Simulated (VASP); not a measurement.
Zr5N, 6 atoms in the cell. The structure is hexagonal, space group P6/mmm (No. 191). Conventional cell: a = 5.209 Å, b = 5.209 Å, c = 4.110 Å, α = 90.00°, β = 90.00°, γ = 120.00°. Within 3.4 Å of Zr (site symmetry mmm) lie 8 Zr at 2.55 to 2.60 Å and 4 N at 3.32 Å. Zr (site symmetry -6m2) has 9 Zr at 2.55 to 3.01 Å and 3 N at 3.01 Å within 3.4 Å. N (site symmetry 6/mmm) has 18 Zr at 3.01 to 3.32 Å and 2 N at 4.11 Å within 4.2 Å. The cell was generated, and may not be a known phase.

* Program: VASP 6.6.1
* Task: relaxation of cell and atoms
* Functional: PBE
* Potentials or basis: VASP PAW PBE potentials, release 64 (Zr_sv, N)
* Cutoff: 600 eV
* k mesh: 6 × 6 × 4
* Occupations: gaussian, width 0.1 eV
* Spin: no spin polarisation
* Dipole correction: no
* Further INCAR settings: ALGO = Normal; EDIFF = 1e-07; IBRION = 2; EDIFFG = -0.04; NSW = 90; ISIF = 3

Potentials or basis: VASP PAW PBE potentials, release 64 (Zr_sv, N).

The run is started by

```sh
$ cat potpaw_PBE.64/Zr_sv/POTCAR potpaw_PBE.64/N/POTCAR > POTCAR
$ mpirun -np 1 vasp_std > vasp.out
```

Hardware: 1 thread of AMD EPYC 9R45 96-Core Processor (Zen 5) (shared host).

Q: Estimate the wall time of this run.

A: Run time: 10 min on 1 thread of AMD EPYC 9R45 96-Core Processor (Zen 5), on a shared host, peak memory 0.26 GiB. Counts: scf iterations 126, k points 21, ion steps 9.
